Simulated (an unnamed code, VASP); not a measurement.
## Ge5As in VASP and in the unnamed code

Contents of INCAR:

```
PREC     = Accurate       # precision mode
ENCUT    = 600            # plane-wave cutoff, eV
EDIFF    = 1E-6           # SCF threshold, eV
ISMEAR   = 0              # smearing method
SIGMA    = 0.1            # smearing width, eV
LREAL    = F              # projectors in reciprocal space
LASPH    = T              # aspherical terms in the spheres
NELM     = 60             # most SCF steps
ALGO     = Normal         # electronic algorithm
ISIF     = 3              # what is computed and relaxed
LWAVE    = F              # write WAVECAR
LCHARG   = F              # write CHGCAR
GGA      = PE             # functional
IBRION   = 2              # ionic algorithm
NSW      = 100            # ionic steps
EDIFFG   = -0.01          # ionic threshold
```

Contents of KPOINTS:

```
regular mesh
0
Gamma
  8 8 8
```

The input POSCAR:

```
Ge5As
1.0
    0.0000000000      3.9526055000      3.9526055000
    3.9526055000      0.0000000000      3.9526055000
    3.9526055000      3.9526055000      0.0000000000
Ge As
5 1
Direct
    0.3719714300      0.8760095200      0.8760095200
    0.8760095200      0.8760095200      0.8760095200
    0.2500000000      0.2500000000      0.2500000000
    0.8760095200      0.8760095200      0.3719714300
    0.8760095200      0.3719714300      0.8760095200
    0.5000000000      0.5000000000      0.5000000000
```

Input for the unnamed code:

```yaml
crystal:
  lattice:
    - [0.0, 3.9526055, 3.9526055]
    - [3.9526055, 0.0, 3.9526055]
    - [3.9526055, 3.9526055, 0.0]
  atoms:
    - { symbol: Ge, position: [0.37197143, 0.87600952, 0.87600952] }
    - { symbol: Ge, position: [0.87600952, 0.87600952, 0.87600952] }
    - { symbol: Ge, position: [0.25, 0.25, 0.25] }
    - { symbol: Ge, position: [0.87600952, 0.87600952, 0.37197143] }
    - { symbol: Ge, position: [0.87600952, 0.37197143, 0.87600952] }
    - { symbol: As, position: [0.5, 0.5, 0.5] }
basis:
  ecutwfc: 420
kpoints:
  mp_grid: { grid: [8, 8, 8] }
hamiltonian:
  xc: pbe
scf:
  occupations: { method: gaussian, width: 0.1 }
output:
  forces: true
  stress: true
  eigenvalues: true
relax:
  adjacent_minimum: "off"
  f_tol: 0.01
  max_steps: 80
  cell: { stress_tol: 0.05 }
```

Change from the starting cell: species swapped into the HfNi5 type (F-43m, No. 216).

Alike in both runs: task relaxation of cell and atoms; functional PBE; k mesh 8 × 8 × 8; occupations gaussian, width 0.1 eV; no spin polarisation.

```csv
,VASP,unnamed code
version,VASP 6.6.1,unnamed code
potentials or method,"VASP PAW PBE potentials, release 64 (Ge_d, As)","scalar-relativistic, plane waves, PAW"
plane-wave cutoff (eV),600,420
valence electrons in the cell,75,85
```

```csv
,VASP,unnamed code,unnamed code less VASP
"gap on the k mesh at the Fermi level, each at its own relaxed structure (eV)",none,none,-
relaxed volume (Å³/atom),20.14,20.15,+0.006
relaxed length of the cell vector where the two differ most in proportion (Å),5.550,5.550,+0.0006
```

A gap of «none» marks a metal or a gap that the smearing closes. VASP's potentials hold 75 valence electrons a cell and the unnamed code's 85, so a difference there can come from the potentials and not from the codes.

Cost of the runs:

|  | VASP | unnamed code |
| --- | --- | --- |
| wall time | not given | 60 s |
| run on | 1 core | 1 thread |
| processor | Intel Xeon 8259CL | Intel Xeon Platinum 8488C (Sapphire Rapids) |
| launch command | `mpirun -np 1 vasp_std > vasp.out` | `dft run input.yaml --threads 1 --pin off --max-ram 2560MiB --backend cpu --events-out ev --progress --plain --runs-dir out` |

Each time is that of a single run on a shared host, so it is rough. The unnamed code's time covers its whole relaxation, of 4 steps. The unnamed code was a development build.
